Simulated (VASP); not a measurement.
Input of a VASP 6.6.1 run:

Contents of INCAR:

```
PREC = Accurate
ENCUT = 400
EDIFF = 1E-6
ISMEAR = 0
SIGMA = 0.1
LREAL = F
LASPH = T
NELM = 120
ALGO = Normal
ISIF = 2
LWAVE = F
LCHARG = T
LDIPOL = T
IDIPOL = 3
DIPOL = 0.5 0.5 0.500
GGA = CA
LELF = T
LVHAR = T
LVACPOTAV = T
NBANDS = 32
GGA_COMPAT = F
NELMDL = -8
```

KPOINTS

```
Automatic mesh
0
Gamma
  7 7 1
```

File POSCAR:

```
Cd
1.0
    2.9788700000      0.0000000000      0.0000000000
   -1.4894400000      2.5797800000      0.0000000000
    0.0000000000      0.0000000000     27.4264750000
Cd
4
Direct
    0.3333333333      0.6666666667      0.3463806413
    0.6666666667      0.3333333333      0.4487935471
    0.3333333333      0.6666666667      0.5512064529
    0.6666666667      0.3333333333      0.6536193587
```

Potentials or basis: VASP PAW LDA potentials, release 64 (Cd).

Launch:

```bash
$ cat potpaw_LDA.64/Cd/POTCAR > POTCAR
$ mpirun -np 1 vasp_std > vasp.out
```

(1) Predict the band gap on the k mesh.

(2) What does it give for the largest force?

## Answers

(1) zero (bands 24 and 25 overlap by 3.48 eV).

(2) 0.261 eV/Å.

Cost: the LDA single point behind this (4 atoms in its input) needed 46 s on one MPI rank of Intel Xeon 8481C. The host was shared with other jobs, which can slow a run.
